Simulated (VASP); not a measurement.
Set up this calculation in VASP 6.6.1, as the native input.

```yaml
Task: relaxation of cell and atoms
Functional: r2SCAN
Potentials_or_basis: VASP PAW PBE potentials, release 64 (Al, Ga_d, As)
Cutoff: 600 eV
k_mesh: 6 × 6 × 6
Occupations: fermi-dirac, width 0.02 eV
Spin: no spin polarisation
Dipole_correction: no
Further_INCAR_settings: ALGO = Normal; EDIFF = 1e-07; IBRION = 2; EDIFFG = -0.005; NSW = 80; ISIF = 3
```

Crystal: AlGaAs2.

```xyz
4
Lattice="2.0292 1.1716 6.6171 -2.0292 1.1716 6.6171 0.0000 -2.3431 6.6171" Properties=species:S:1:pos:R:3 pbc="T T T"
Al    0.0000    0.0000   19.8457
Ga    0.0000    0.0000    9.9279
As    0.0000    0.0000    2.4751
As    0.0000    0.0000   12.4170
```

These files were run (other wordings do the same):

POSCAR

```
AlGaAs2
1.0
    2.0292078568      1.1715637023      6.6171316505
   -2.0292078568      1.1715637023      6.6171316505
    0.0000000000     -2.3431274047      6.6171316505
Al Ga As
1 1 2
Direct
    0.9997140198      0.9997140198      0.9997140198
    0.5001120840      0.5001120840      0.5001120840
    0.1246794661      0.1246794661      0.1246794661
    0.6254954301      0.6254954301      0.6254954301
```

INCAR.step1

```
SYSTEM = AlGaAs2
PREC = Accurate ; ENCUT = 600
ISMEAR = -1 ; SIGMA = 0.02
LREAL = .FALSE. ; LASPH = .TRUE.
NELM = 60 ; GGA = PE
ALGO = Normal ; EDIFF = 1E-4
LWAVE = .TRUE. ; LCHARG = .FALSE.
```

INCAR.step2

```
SYSTEM = AlGaAs2
PREC = Accurate ; ENCUT = 600
EDIFF = 1E-7 ; ISMEAR = -1
SIGMA = 0.02 ; LREAL = .FALSE.
LASPH = .TRUE. ; NELM = 60
ALGO = Normal ; ISIF = 3
LWAVE = .FALSE. ; LCHARG = .FALSE.
METAGGA = R2SCAN ; LMIXTAU = .TRUE.
IBRION = 2 ; NSW = 80
EDIFFG = -0.005 ; ISTART = 1
```

KPOINTS

```
regular mesh
0
G
  6 6 6
  0 0 0
```

Potentials or basis: VASP PAW PBE potentials, release 64 (Al, Ga_d, As).

Command:

```console
$ cat potpaw_PBE.64/Al/POTCAR potpaw_PBE.64/Ga_d/POTCAR potpaw_PBE.64/As/POTCAR > POTCAR
$ cp INCAR.step1 INCAR
$ mpirun -np 1 vasp_std > vasp.out
$ cp INCAR.step2 INCAR
$ mpirun -np 1 vasp_std > vasp.out
```

Results of the run:

```json
{"Relaxed volume": "22.83 Å³/atom", "Relaxed cell": "a = 6.944 Å, b = 6.944 Å, c = 6.944 Å, α = 33.60°, β = 33.60°, γ = 33.60°", "Space group after relaxing (to 0.1 Å)": "R3m (No. 160)", "Energy gained by relaxing": "5.8 meV/atom", "Ionic steps": "6", "Pressure after relaxing": "0.0 GPa", "Largest force after relaxing": "0.005 eV/Å", "Band gap on the k mesh": "1.32 eV"}
```

Caveat: the PAW data sets were made with another functional, which shifts forces and pressure a little.

Wall time 30 min on 1 thread of AMD EPYC 9R45 96-Core Processor (Zen 5), on a shared host, peak memory 0.51 GiB.
